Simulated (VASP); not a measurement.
# Ga16NO23 (a cell with a defect) in VASP: a series of runs, part 2 of 3

VASP 6.6.1. Earlier steps stand in the parts before.

## (3) Single point, PBE

Input file INCAR:

```
SYSTEM = Ga16NO23
PREC = Accurate
ENCUT = 520
EDIFF = 1E-6
ISMEAR = 0
SIGMA = 0.01
LREAL = Auto
LASPH = .True.
NELM = 60
ALGO = Normal
ISIF = 2
LWAVE = .False.
LCHARG = .True.
GGA = PE
LELF = .True.
LVHAR = .True.
NBANDS = 202
NELECT = 350.0
```

Input file KPOINTS:

```
Automatic mesh
0
Gamma
  1 1 1
  0.25 0.25 0.25
```

Input file POSCAR:

```
Ga16NO23
1.0
    2.5289754500      1.4601046700      4.5413080100
   -5.0579508900      2.9202093400      9.0826160100
    0.0000000000     -5.8404185800      9.0826160400
Ga O N
16 23 1
Direct
    0.8085018957      0.4343825137      0.4298651251
    0.7091241714      0.3162790379      0.2832182408
    0.1539434386      0.0662375979      0.0724071546
    0.3816705458      0.1706021806      0.1751579746
    0.8635496615      0.4252148099      0.9238328995
    0.6518697958      0.3179671816      0.8219799441
    0.1542416393      0.0510202125      0.5857334233
    0.3832397780      0.1837277843      0.6767667767
    0.8537216501      0.9257026909      0.4272453849
    0.6409626144      0.8168925603      0.3250871429
    0.1379493297      0.5723543096      0.0685591778
    0.3462558968      0.6730539276      0.1813085346
    0.8584163932      0.9281721875      0.9308993479
    0.6382157370      0.8234244688      0.8262309160
    0.1102342239      0.5786208055      0.5799964517
    0.3498932138      0.6706850213      0.6819043165
    0.7624558576      0.2184564729      0.0278017033
    0.4476083605      0.0331872127      0.3774550663
    0.0610602284      0.3696632384      0.2240729018
    0.3071151915      0.3661788561      0.4458493704
    0.9668291026      0.1142782335      0.2757262802
    0.5580738819      0.4744175939      0.1150060245
    0.7942947603      0.2183322131      0.5326379426
    0.4608942848      0.0252670949      0.8745799054
    0.0532990782      0.3722839870      0.7313240997
    0.2559160994      0.2730245870      0.9760883929
    0.9690681700      0.1244379674      0.7733850565
    0.5553509974      0.4723117309      0.6285142286
    0.7395138046      0.7209890875      0.0293699677
    0.0500516585      0.8708584030      0.2249963216
    0.2437165318      0.7749827223      0.4735225082
    0.9162842228      0.6233193015      0.2748335218
    0.5570138437      0.9709771302      0.1272120830
    0.7255172734      0.7308353281      0.5291601571
    0.4442117362      0.5227788197      0.8764528989
    0.0527389306      0.8658504776      0.7310244589
    0.2467024269      0.7752255281      0.9751844984
    0.9364046325      0.6279810272      0.7752723812
    0.5505637217      0.9895713758      0.6174280374
    0.3864996091      0.5097542643      0.3964979977
```

Potentials or basis: VASP PAW PBE potentials, release 64 (Ga_d, O, N).

Launch:

```console
cat potpaw_PBE.64/Ga_d/POTCAR potpaw_PBE.64/O/POTCAR potpaw_PBE.64/N/POTCAR > POTCAR
mpirun -np 1 vasp_std > vasp.out
```

Run time: 8.7 min. Hardware: 1 thread of Intel Xeon 6975P-C (Granite Rapids), shared host; peak memory 0.57 GiB.

Results (log left out):

- Free energy: -240.8183 eV
- Largest force: 0.112 eV/Å

Forces in eV/Å, atoms in the order of the input:
```
Ga   0.030  0.019  0.024
Ga   0.037  0.001 -0.014
Ga   0.001  0.003 -0.020
Ga  -0.012 -0.002  0.011
Ga  -0.002 -0.001  0.015
Ga   0.002 -0.005 -0.012
Ga  -0.008  0.004  0.002
Ga  -0.012  0.003 -0.016
Ga   0.007  0.002  0.012
Ga  -0.005  0.006 -0.008
Ga   0.003  0.006  0.001
Ga   0.024 -0.049  0.020
Ga   0.005 -0.006  0.006
Ga  -0.003 -0.008 -0.016
Ga   0.019  0.023 -0.024
Ga  -0.002 -0.002  0.015
O   -0.002  0.005 -0.002
O   -0.005  0.004 -0.001
O    0.007 -0.001  0.017
O   -0.002 -0.075 -0.083
O   -0.002 -0.014  0.006
O   -0.015 -0.008  0.011
O   -0.006  0.015 -0.009
O   -0.003  0.003 -0.003
O   -0.001  0.005 -0.001
O   -0.010 -0.001 -0.001
O    0.010  0.015  0.006
O   -0.008  0.002 -0.012
O   -0.002  0.000  0.006
O   -0.003  0.000  0.001
O    0.002 -0.002  0.007
O    0.007  0.004 -0.004
O   -0.002  0.000 -0.001
O   -0.006 -0.003  0.004
O    0.002  0.007  0.000
O    0.008  0.003 -0.003
O    0.004  0.003  0.000
O   -0.004 -0.008 -0.005
O    0.011 -0.002  0.017
N   -0.065  0.057  0.056
```

Levels at points of the mesh, in eV from the Fermi level:
```csv
k point,band 172,band 173,band 174,band 175,band 176,band 177,band 178,band 179
"(0.25, 0.25, 0.25)",-0.67,-0.64,-0.34,-0.12,2.81,4.05,5.11,5.37
```

Caveat: the k points lie up to 1.17 Å⁻¹ apart, too coarse for converged energies, forces and pressures; the cell carries a net charge on a neutralising background, which shifts energy and pressure; the cell is charged against a uniform background, so pressure and absolute levels hang on convention.

## (4) Single point, PBE

Input file INCAR:

```
PREC     = Accurate       # precision mode
ENCUT    = 520            # plane-wave cutoff, eV
EDIFF    = 1E-6           # SCF threshold, eV
ISMEAR   = 0              # smearing method
SIGMA    = 0.01           # smearing width, eV
LREAL    = Auto         
LASPH    = T              # aspherical terms in the spheres
NELM     = 100            # most SCF steps
ALGO     = Normal         # electronic algorithm
ISIF     = 2              # what is computed and relaxed
LWAVE    = F              # write WAVECAR
LCHARG   = F              # write CHGCAR
GGA      = PE             # functional
NELECT   = 352.0        
NBANDS   = 202            # bands
```

KPOINTS is that of step 3.

Input file POSCAR:

```
Ga16NO23
1.0
    2.5289754451      1.4601046709      4.5413080054
   -5.0579508901      2.9202093417      9.0826160107
    0.0000000000     -5.8404185822      9.0826160433
Ga O N
16 23 1
Direct
    0.8407728483      0.4332772805      0.4244022650
    0.6272755539      0.3299588601      0.3240477743
    0.1426428172      0.0740747540      0.0706648063
    0.3520388396      0.1790487550      0.1778939462
    0.8585043039      0.4285794132      0.9241169629
    0.6452314010      0.3212379743      0.8220648088
    0.1410322869      0.0724011205      0.5709754942
    0.3544780028      0.1759056209      0.6774619965
    0.8553273502      0.9300128002      0.4263936909
    0.6455298718      0.8222746396      0.3210899183
    0.1527837853      0.5717775842      0.0716899215
    0.3639870946      0.6766793316      0.1836825013
    0.8574670626      0.9260051098      0.9277737645
    0.6454288515      0.8207247064      0.8220236994
    0.1460613511      0.5689021384      0.5638144863
    0.3538212415      0.6759609044      0.6758511744
    0.7495035560      0.2221137619      0.0252908884
    0.4464762642      0.0268952483      0.3737070277
    0.0668544351      0.3743565068      0.2175632487
    0.2360375620      0.2747804246      0.4750766377
    0.9393704522      0.1294789624      0.2763130429
    0.5595891345      0.4730867768      0.1179435511
    0.7485218581      0.2150609244      0.5311570159
    0.4462122605      0.0260501981      0.8749484330
    0.0527140153      0.3721318240      0.7259134598
    0.2507098041      0.2755229601      0.9717038507
    0.9461097302      0.1228001692      0.7786005366
    0.5558256386      0.4728085918      0.6281081246
    0.7568707664      0.7247628421      0.0224697547
    0.0506610919      0.8791115648      0.2216903440
    0.2487953974      0.7797229116      0.4715202384
    0.9520239851      0.6281087207      0.2727378663
    0.5513064531      0.9737394449      0.1245500642
    0.7452043467      0.7258993105      0.5251571301
    0.4454573205      0.5276899677      0.8730967665
    0.0544183593      0.8738680850      0.7221779703
    0.2519041642      0.7778680261      0.9727196473
    0.9459131807      0.6258572473      0.7727571254
    0.5510806700      0.9717558279      0.6251996578
    0.4568637939      0.5208726042      0.3744239778
```

Launch:

```console
cat potpaw_PBE.64/Ga_d/POTCAR potpaw_PBE.64/O/POTCAR potpaw_PBE.64/N/POTCAR > POTCAR
mpirun -np 1 vasp_std > vasp.out
```

It took 7.5 min on 1 thread of Intel Xeon 6975P-C (Granite Rapids), shared host; peak memory 0.56 GiB.

The run converged. Its results:

```
Free energy   : -230.9406 eV
Largest force : 0.055 eV/Å
```

Forces on the atoms (eV/Å):
```
Ga  -0.017 -0.004 -0.018
Ga  -0.016  0.003  0.018
Ga  -0.001  0.000 -0.010
Ga  -0.002 -0.002  0.009
Ga  -0.001  0.000  0.012
Ga   0.001 -0.002 -0.012
Ga   0.003 -0.002 -0.017
Ga  -0.004  0.008  0.009
Ga   0.002 -0.005  0.010
Ga   0.007  0.004 -0.018
Ga  -0.006 -0.006 -0.013
Ga   0.029 -0.041  0.023
Ga   0.000  0.000  0.011
Ga   0.000  0.002 -0.013
Ga   0.025  0.036 -0.023
Ga  -0.002  0.003  0.013
O    0.004 -0.001  0.000
O    0.002 -0.002  0.002
O    0.006  0.000 -0.006
O   -0.004  0.002  0.000
O   -0.009  0.001  0.000
O   -0.002  0.005  0.003
O    0.007  0.005  0.001
O    0.002 -0.001  0.002
O    0.000 -0.004  0.003
O    0.002  0.001  0.001
O    0.000  0.000  0.004
O   -0.004 -0.001 -0.005
O   -0.001  0.001 -0.004
O   -0.002  0.002 -0.002
O   -0.003 -0.005 -0.001
O    0.000  0.002  0.005
O   -0.003  0.001  0.003
O   -0.003 -0.006  0.009
O   -0.001  0.001  0.001
O    0.000 -0.001  0.003
O    0.003 -0.008  0.008
O    0.006  0.006 -0.008
O    0.000 -0.001 -0.003
N   -0.015  0.009  0.002
```

Levels at points of the mesh, in eV from the Fermi level:
| k point | band 173 | band 174 | band 175 | band 176 | band 177 | band 178 | band 179 | band 180 |
| --- | --- | --- | --- | --- | --- | --- | --- | --- |
| (0.25, 0.25, 0.25) | -1.00 | -0.73 | -0.48 | -0.12 | 2.78 | 5.17 | 5.24 | 5.31 |

Caveat: the k points lie up to 1.17 Å⁻¹ apart, too coarse for converged energies, forces and pressures; the cell carries a net charge on a neutralising background, which shifts energy and pressure; the cell is charged against a uniform background, so pressure and absolute levels hang on convention.

(Part 2 of 3 ends here.)
